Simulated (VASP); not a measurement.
# TePt in VASP: further runs

The runs below take TePt through single point, with PBEsol.

Program: VASP 6.6.1. These are calculated values, not measurements. Logs are shortened: lines on timing, memory, paths and dates and some standing lists are left out, and cuts for length are marked.

## Step 1: The cell of the first run

Symmetry: R-3m, No. 166, trigonal system. Conventional cell: a = 3.937 Å, b = 3.937 Å, c = 19.849 Å, α = 90.00°, β = 90.00°, γ = 120.00°. Within 3.6 Å of Pt (site symmetry 3m) lie 6 Te at 2.58 to 3.51 Å and 3 Pt at 2.71 Å. Within 3.6 Å of Te (site symmetry 3m) lie 6 Pt at 2.58 to 3.51 Å and 3 Te at 3.55 Å.

## Step 2: Single point, PBEsol (22.20 Å³/atom)

File INCAR:

```
SYSTEM = TePt
PREC = Accurate ; ENCUT = 520
EDIFF = 1E-6 ; ISMEAR = -1
SIGMA = 0.05 ; LREAL = .False.
LASPH = .True. ; NELM = 100
ALGO = Normal ; ISIF = 2
LWAVE = .False. ; LCHARG = .True.
GGA = PS ; LELF = .True.
LVHAR = .True. ; NBANDS = 24
```

File KPOINTS:

```
Automatic mesh
0
Gamma
  8 8 8
  0 0 0
```

File POSCAR:

```
TePt
1.0
    1.9682666240      1.1363792652      6.6163272091
   -1.9682666240      1.1363792652      6.6163272091
    0.0000000000     -2.2727585304      6.6163272091
Pt Te
2 2
Direct
    0.1296666667      0.1296666667      0.1296666667
    0.8703333333      0.8703333333      0.8703333333
    0.4020000000      0.4020000000      0.4020000000
    0.5980000000      0.5980000000      0.5980000000
```

Potentials or basis: VASP PAW PBE potentials, release 64 (Pt, Te).

The run is started by

```sh
$ cat potpaw_PBE.64/Pt/POTCAR potpaw_PBE.64/Te/POTCAR > POTCAR
$ mpirun -np 1 vasp_std > vasp.out
```

OUTCAR:

```text
SYSTEM = TePt
   PREC = Accurate
   ENCUT = 520
   EDIFF = 1E-6
   ISMEAR = -1
   LREAL = .False.
   LASPH = .True.
   NELM = 100
   ISIF = 2
   GGA = PS

 ion  position               nearest neighbor table
   1  0.130  0.130  0.130-   3 2.58   3 2.58   3 2.58   2 2.71   2 2.71   2 2.71   4 3.51   4 3.51
                             4 3.51
   2  0.870  0.870  0.870-   4 2.58   4 2.58   4 2.58   1 2.71   1 2.71   1 2.71   3 3.51   3 3.51
                             3 3.51
   3  0.402  0.402  0.402-   1 2.58   1 2.58   1 2.58   2 3.51   2 3.51   2 3.51   4 3.55   4 3.55
                             4 3.55
   4  0.598  0.598  0.598-   2 2.58   2 2.58   2 2.58   1 3.51   1 3.51   1 3.51   3 3.55   3 3.55
                             3 3.55

  LATTYP: Found a trigonal (rhomboedric) cell.
 ALAT       =     6.9957999596
 COS(alpha) =     0.8416846276

  Lattice vectors:

 A1 = (   1.9682666240,   1.1363792652,   6.6163272091)
 A2 = (  -1.9682666240,   1.1363792652,   6.6163272091)
 A3 = (   0.0000000000,  -2.2727585304,   6.6163272091)

Analysis of symmetry for initial positions (statically):
=====================================================================
 Subroutine PRICEL returns:
 Original cell was already a primitive cell.

 Routine SETGRP: Setting up the symmetry group for a
 trigonal (rhombohedral) supercell.

 Subroutine GETGRP returns: Found 12 space group operations
 (whereof 12 operations were pure point group operations)
 out of a pool of 12 trial point group operations.

The static configuration has the point symmetry D_3d.

Analysis of symmetry for dynamics (positions and initial velocities):
=====================================================================
 Subroutine PRICEL returns:
 Original cell was already a primitive cell.

 Routine SETGRP: Setting up the symmetry group for a
 trigonal (rhombohedral) supercell.

 Subroutine GETGRP returns: Found 12 space group operations
 (whereof 12 operations were pure point group operations)
 out of a pool of 12 trial point group operations.

The dynamic configuration has the point symmetry D_3d.

 Subroutine INISYM returns: Found 12 space group operations
 (whereof 12 operations are pure point group operations),
 and found     1 'primitive' translations

----------------------------------------------------------------------------------------

                                     Primitive cell

  volume of cell :      88.7923

  direct lattice vectors                    reciprocal lattice vectors
     1.968266624  1.136379265  6.616327209     0.254030625  0.146664650  0.050380418
    -1.968266624  1.136379265  6.616327209    -0.254030625  0.146664650  0.050380418
     0.000000000 -2.272758530  6.616327209     0.000000000 -0.293329299  0.050380418

  length of vectors
     6.995799960  6.995799960  6.995799960     0.297624368  0.297624368  0.297624368

  position of ions in fractional coordinates (direct lattice)
     0.129666667  0.129666667  0.129666667
     0.870333333  0.870333333  0.870333333
     0.402000000  0.402000000  0.402000000
     0.598000000  0.598000000  0.598000000

  ion indices of the primitive-cell ions
   primitive index   ion index
                 1           1
                 2           2
                 3           3
                 4           4

----------------------------------------------------------------------------------------

 KPOINTS: Automatic mesh

Automatic generation of k-mesh.
 Grid dimensions read from file:
 generate k-points for:    8    8    8

 Generating k-lattice:

  Cartesian coordinates                     Fractional coordinates (reciprocal lattice)
     0.031753828  0.018333081  0.006297552     0.125000000  0.000000000  0.000000000
    -0.031753828  0.018333081  0.006297552     0.000000000  0.125000000  0.000000000
     0.000000000 -0.036666162  0.006297552     0.000000000  0.000000000  0.125000000

  Length of vectors
     0.037203046  0.037203046  0.037203046

  Shift w.r.t. Gamma in fractional coordinates (k-lattice)
     0.000000000  0.000000000  0.000000000

 Subroutine IBZKPT returns following result:
 ===========================================

 Found     65 irreducible k-points:

 Following reciprocal coordinates:
            Coordinates               Weight
  0.000000  0.000000  0.000000      1.000000
  0.125000  0.000000  0.000000      6.000000
  0.250000  0.000000  0.000000      6.000000
  0.375000 -0.000000  0.000000      6.000000
  0.500000  0.000000  0.000000      3.000000
  0.125000  0.125000  0.000000      6.000000
[... 16 lines left out ...]
  0.250000  0.125000  0.125000      6.000000
  0.375000  0.125000  0.125000      6.000000
 [... further k-points ...]
   k-points           NKPTS =     65   k-points in BZ     NKDIM =     65   number of bands    NBANDS=     24
   number of dos      NEDOS =    301   number of ions     NIONS =      4
   total plane-waves  NPLWV = 157464
   dimension x,y,z NGX =    54 NGY =   54 NGZ =   54
   dimension x,y,z NGXF=   108 NGYF=  108 NGZF=  108
   ions per type =               2   2
   NGX,Y,Z   is equivalent  to a cutoff of  12.83, 12.83, 12.83 a.u.
   NGXF,Y,Z  is equivalent  to a cutoff of  25.66, 25.66, 25.66 a.u.
 SYSTEM =  TePt
   PREC   = accura    normal or accurate (medium, high low for compatibility)
   ISTART =      0    job   : 0-new  1-cont  2-samecut
   ICHARG =      2    charge: 1-file 2-atom 10-const
   ISPIN  =      1    spin polarized calculation?
   LNONCOLLINEAR =      F non collinear calculations
   LSORBIT =      F    spin-orbit coupling
   LASPH  =      T    aspherical Exc in radial PAW
   ENCUT  =  520.0 eV  38.22 Ry    6.18 a.u.  13.01 13.01 13.01*2*pi/ulx,y,z
   NELM   =    100;   NELMIN=  2; NELMDL= -5     # of ELM steps
   EDIFF  = 0.1E-05   stopping-criterion for ELM
   LREAL  =      F    real-space projection
   EDIFFG = 0.1E-04   stopping-criterion for IOM
   NSW    =      0    number of steps for IOM
   IBRION =     -1    ionic relax: 0-MD 1-quasi-New 2-CG
   NFREE  =      0    steps in history (QN), initial steepest desc. (CG)
   ISIF   =      2    stress and relaxation
   ISYM   =      2    0-nonsym 1-usesym 2-fastsym
   POTIM  = 0.5000    time-step for ionic-motion
   TEBEG  =    0.0;   TEEND  =   0.0 temperature during run
   PSTRESS=    0.0 pullay stress
   NELECT =      32.0000    total number of electrons
   NUPDOWN=      -1.0000    fix difference up-down
   EMIN   =  10.00;   EMAX   =-10.00  energy-range for DOS
   EFERMI =   0.00;   METHOD = LEGACY
   ISMEAR =    -1;   SIGMA  =   0.05  broadening in eV -4-tet -1-fermi 0-gaus
   EFERMI_NEDOS =   21; number of points for ismear=-14 and -15
   IALGO  =     38    algorithm
   IMIX   =      4    mixing-type and parameters
     AMIX     =   0.40;   BMIX     =  1.00
     AMIX_MAG =   1.60;   BMIX_MAG =  1.00
  volume/ion in A,a.u.               =      22.20       149.80
  Fermi-wavevector in a.u.,A,eV,Ry     =   1.165019  2.201567 18.466769  1.357269
  Thomas-Fermi vector in A             =   2.301550
   LORBIT       =      0    0 simple, 1 ext, 2 COOP (PROOUT), +10 PAW based schemes
   GGA     = PS    functional components
   LHFCALC =     F    Hartree Fock is set to
   AEXX    =    0.0000 exact exchange contribution
   IVDW    =     0    specifies the selected vdW correction
   LEPSILON=     F    determine dielectric tensor
   LRPA    =     F    only Hartree local field effects (RPA)
 non-spin polarized calculation
  energy-cutoff  :      520.00
  volume of cell :       88.79
 maximum number of plane-waves:      2419
 NGX is ok and might be reduce to    54
   NGX = 27   NGY = 27   NGZ = 27

 number of electron      31.9999998 magnetization

 Free energy of the ion-electron system (eV)
  ---------------------------------------------------
  ext. energy  EPLUGINS =         0.00000000
  ---------------------------------------------------
  free energy    TOTEN  =       -22.35020348 eV

  energy without entropy =      -22.33362362  energy(sigma->0) =      -22.34191355

 E-fermi :   8.5989     XC(G=0): -11.1411

 val. band max:        8.5851789503   @ k =   0.3750   0.1250   0.0000
 cond. band min:       8.6251305664   @ k =   0.3750   0.1250   0.1250
 fundamental gap:      0.0399516161
 Fermi energy:         8.5988555691

 k-point     1 :       0.0000    0.0000    0.0000
  band No.  band energies     occupation
      1      -4.9221      2.00000
      2      -3.3081      2.00000
      3       1.6108      2.00000
      4       2.9252      2.00000
      5       2.9252      2.00000
      6       3.6131      2.00000
[... 16 lines left out ...]
     23      14.9410      0.00000
     24      16.4492      0.00000

 k-point     2 :       0.1250    0.0000    0.0000
  band No.  band energies     occupation
      1      -4.7557      2.00000
      2      -3.2501      2.00000
      3       1.7761      2.00000
      4       2.9616      2.00000
      5       3.0027      2.00000
      6       3.4004      2.00000
[... 16 lines left out ...]
     23      15.3809      0.00000
     24      15.6274      0.00000

 k-point     3 :       0.2500    0.0000    0.0000
  band No.  band energies     occupation
      1      -4.3086      2.00000
      2      -3.0871      2.00000
      3       2.0650      2.00000
      4       2.5670      2.00000
      5       3.1035      2.00000
      6       3.5766      2.00000
[... 16 lines left out ...]
     23      16.2286      0.00000
     24      16.5806      0.00000
[... 514 lines left out ...]
 k-point    23 :       0.2500    0.1250    0.1250
  band No.  band energies     occupation
      1      -4.6875      2.00000
      2      -3.3842      2.00000
      3       1.9748      2.00000
      4       2.9458      2.00000
      5       3.0179      2.00000
      6       3.3844      2.00000
[... 16 lines left out ...]
     23      15.0250      0.00000
     24      15.7260      0.00000

 k-point    24 :       0.3750    0.1250    0.1250
  band No.  band energies     occupation
      1      -4.2351      2.00000
      2      -3.2084      2.00000
      3       2.1340      2.00000
      4       2.5377      2.00000
      5       3.0709      2.00000
      6       3.7270      2.00000
[... 16 lines left out ...]
     23      15.8643      0.00000
     24      16.4659      0.00000

 [... further k-points ...]

------------------------ aborting loop because EDIFF is reached ----------------------------------------

  FORCE on cell =-STRESS in cart. coord.  units (eV):
  Direction    XX          YY          ZZ          XY          YZ          ZX
  --------------------------------------------------------------------------------------
  -------------------------------------------------------------------------------------
  Total        1.4736397      1.4736397      0.8487378      0.0000000      0.0000000      0.0000000
  in kB       26.5904961     26.5904961     15.3147063      0.0000000      0.0000000      0.0000000
  external PRESSURE =      22.8318995 kB  Pullay stress =       0.0000000 kB

 VOLUME and BASIS-vectors are now :
 -----------------------------------------------------------------------------
  energy-cutoff  :      520.00
  volume of cell :       88.79
      direct lattice vectors                 reciprocal lattice vectors
     1.968266624  1.136379265  6.616327209     0.254030625  0.146664650  0.050380418
    -1.968266624  1.136379265  6.616327209    -0.254030625  0.146664650  0.050380418
     0.000000000 -2.272758530  6.616327209     0.000000000 -0.293329299  0.050380418

 POSITION                                       TOTAL-FORCE (eV/Angst)
 -----------------------------------------------------------------------------------
      0.00000      0.00000      2.57375         0.000000      0.000000      0.203762
      0.00000      0.00000     17.27523         0.000000     -0.000000     -0.203762
      0.00000      0.00000      7.97929         0.000000     -0.000000     -0.336303
      0.00000      0.00000     11.86969         0.000000      0.000000      0.336303
 -----------------------------------------------------------------------------------
    total drift:                                0.000000     -0.000000      0.000000

  FREE ENERGIE OF THE ION-ELECTRON SYSTEM (eV)
  ---------------------------------------------------
  free  energy   TOTEN  =       -22.3502034757 eV

  energy  without entropy=      -22.3336236243  energy(sigma->0) =      -22.34191355
```

Wall time 4.6 min (1 thread of Intel Xeon Platinum 8488C (Sapphire Rapids), shared host); peak memory 0.45 GiB.

Results:

```yaml
Free_energy: -22.3502 eV
Pressure: 2.3 GPa
Largest_force: 0.336 eV/Å
Band_gap_on_the_k_mesh: zero (bands 16 and 17 overlap by 2.67 eV)
```

Forces in eV/Å, atoms in the order of the input:
```
Pt   0.000  0.000  0.204
Pt   0.000  0.000 -0.204
Te   0.000  0.000 -0.336
Te   0.000  0.000  0.336
```

Caveat: the PAW data sets were made with another functional, which shifts forces and pressure a little; spin-orbit coupling is left out, which moves the levels of the heavy elements.

[end of part 1 of 2]

The gap in the log of VASP goes by the Fermi energy; the results here count the filled bands.